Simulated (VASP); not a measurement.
CaF2: single point with PBE

The system is CaF2.

```
Ca F
1.0
     5.28120    0.00000    0.00000
     0.00000    5.28120    0.00000
     0.00000    0.00000    5.28120
Ca F
4 8
Direct
  0.92678 0.12130 0.04548
  0.41879 0.60846 0.95569
  0.33292 0.03374 0.49349
  0.92280 0.61257 0.52800
  0.18698 0.36990 0.36603
  0.58924 0.86488 0.70147
  0.55217 0.94117 0.16483
  0.19003 0.30474 0.78961
  0.64148 0.37118 0.68157
  0.14964 0.82025 0.22949
  0.13895 0.84221 0.78452
  0.63440 0.46876 0.25564
```

```yaml
Program: VASP 6.6.1
Task: single point
Functional: PBE
Potentials_or_basis: VASP PAW PBE potentials, release 64 (Ca_sv, F)
Cutoff: 520 eV
k_mesh: 2 × 2 × 2
Occupations: fermi-dirac, width 0.3 eV
Spin: no spin polarisation
Dipole_correction: no
Further_INCAR_settings: ALGO = Normal; EDIFF = 1e-06; NBANDS = 60
```

* Pressure: 24.5 GPa
* Largest force: 3.700 eV/Å
* Band gap on the k mesh: 5.93 eV (least direct gap 5.96 eV)

Forces in eV/Å, atoms in the order of the input:
```
Ca  -1.540  0.707 -0.371
Ca   0.225 -1.249  0.948
Ca   1.715  2.782  0.036
Ca  -1.794 -0.501 -0.216
F   -1.056  0.024 -2.805
F    3.593 -0.758  0.455
F    2.287  1.081 -0.105
F   -1.284  0.511  1.343
F    0.761 -1.048  1.629
F   -2.697 -0.712 -0.030
F   -2.026 -0.068 -0.039
F    1.816 -0.768 -0.844
```

Stress tensor (GPa, compression positive):
```
22.67  0.65  1.91
 0.65 23.39 -5.84
 1.91 -5.84 27.50
```

Levels at points of the mesh, in eV from the valence-band top:
```tsv
k point	band 45	band 46	band 47	band 48	band 49	band 50	band 51	band 52
(0.00, 0.00, 0.00)	-0.72	-0.67	-0.42	-0.03	5.93	6.50	7.62	8.01
(0.50, 0.00, 0.00)	-0.73	-0.68	-0.41	0.00	6.42	6.83	7.94	8.08
(0.00, 0.50, 0.00)	-0.78	-0.73	-0.70	-0.05	6.45	6.98	7.70	7.97
(0.00, 0.00, 0.50)	-0.78	-0.74	-0.55	-0.27	6.71	6.91	7.91	7.96
(0.50, 0.50, 0.00)	-1.01	-0.76	-0.67	-0.05	6.57	7.23	7.58	8.03
(0.00, 0.50, 0.50)	-0.97	-0.79	-0.73	-0.36	6.96	7.50	7.61	7.91
(0.50, 0.00, 0.50)	-0.96	-0.77	-0.50	-0.25	6.85	7.04	7.73	8.06
(0.50, 0.50, 0.50)	-1.06	-1.00	-0.86	-0.32	7.16	7.47	7.81	8.10
```

Run time: 2.8 min on 1 thread of Intel Xeon 8259CL, on a shared host, peak memory 0.25 GiB.

Caveat: the k points lie up to 0.59 Å⁻¹ apart; so wide a smearing shifts energies and pressures; forces of over 1 eV/Å act on the atoms, so gaps and moduli don't describe the material at rest. A k mesh can miss the band edges.
